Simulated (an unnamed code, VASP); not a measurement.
One calculation of CdTe, two programs

File INCAR:

```
ALGO     = Normal         # electronic algorithm
EDIFF    = 1E-7           # SCF threshold, eV
ENCUT    = 520            # plane-wave cutoff, eV
GGA      = PS             # functional
ISIF     = 2              # what is computed and relaxed
ISMEAR   = -1             # smearing method
LASPH    = T              # aspherical terms in the spheres
LCHARG   = T              # write CHGCAR
LELF     = T              # ELF
LREAL    = F              # projectors in reciprocal space
LVHAR    = T            
LWAVE    = F              # write WAVECAR
NBANDS   = 26             # bands
NELM     = 80             # most SCF steps
PREC     = Accurate       # precision mode
SIGMA    = 0.05           # smearing width, eV
```

The input KPOINTS:

```
k-points
0
Gamma
  9 9 6
```

POSCAR

```
CdTe
1.0
    3.0238630702     -3.0527848324      0.0000000000
    3.0238630702      3.0527848324      0.0000000000
    0.0000000000      0.0000000000      6.0083358012
Cd Te
2 2
Direct
    0.2770300000      0.7229700000      0.7500000000
    0.7229700000      0.2770300000      0.2500000000
    0.7661370000      0.2338630000      0.7500000000
    0.2338630000      0.7661370000      0.2500000000
```

Input for the unnamed code:

```yaml
crystal:
  lattice:
    - [3.0238630702, -3.0527848324, 0.0]
    - [3.0238630702, 3.0527848324, 0.0]
    - [0.0, 0.0, 6.0083358012]
  atoms:
    - { symbol: Cd, position: [0.27703, 0.72297, 0.75] }
    - { symbol: Cd, position: [0.72297, 0.27703, 0.25] }
    - { symbol: Te, position: [0.766137, 0.233863, 0.75] }
    - { symbol: Te, position: [0.233863, 0.766137, 0.25] }
kpoints:
  mp_grid: { grid: [9, 9, 6] }
  band_path:
    path:
      - [0.0, 0.0, 0.0]
      - [-0.5, 0.5, 0.0]
      - [-0.4952854913, 0.5047145087, 0.0]
      - [0.4952854913, 0.4952854913, 0.0]
      - [0.0, 0.0, 0.0]
      - [0.0, 0.0, 0.5]
      - [0.4952854913, 0.4952854913, 0.5]
      - [-0.4952854913, 0.5047145087, 0.5]
      - [-0.5, 0.5, 0.5]
    npoints: 5
scf:
  occupations: { method: fermi_dirac, width: 0.05 }
hamiltonian:
  xc: pbesol
  pseudopotentials: { kind: all_electron, lapw: { basis_error: 0.001 } }
output:
  forces: true
  stress: true
  eigenvalues: true
```

Change from the starting cell: volume scaled by 0.96.

Alike in both runs: task single point; functional PBEsol; k mesh 9 × 9 × 6; occupations fermi-dirac, width 0.05 eV; no spin polarisation.

|  | VASP | unnamed code |
| --- | --- | --- |
| version | VASP 6.6.1 | unnamed code |
| potentials or method | VASP PAW PBE potentials, release 64 (Cd, Te), cutoff 520 eV | all-electron LAPW, scalar-relativistic |

|  | VASP | unnamed code | unnamed code less VASP |
| --- | --- | --- | --- |
| pressure (GPa) | -1.2 | -1.4 | -0.21 |
| traceless stress, the component that is largest in VASP (GPa) | 0.33 | 0.32 | -0.008 |
| rms of the force components (eV/Å) | 0.024 | 0.024 | -0.0005 |

VASP's potentials were made for PBE, not for PBEsol. Atom by atom the forces differ by 0.003 eV/Å (rms over components). The unnamed code ran all-electron here, and VASP with PAW potentials.

Neither program's run includes spin-orbit coupling.

Cost of the runs:

- unnamed code: 50 s of wall time on 1 thread of an Intel Xeon 6975P-C (Granite Rapids), started by `dft run input.yaml --threads 1 --pin off --max-ram 6144MiB --backend cpu --events-out ev --progress --plain --runs-dir out`.

Each run was timed once on a host shared with other jobs, which can slow it. A time includes anything else that the run computed. The unnamed code was a development build. These times show the scale of the cost.
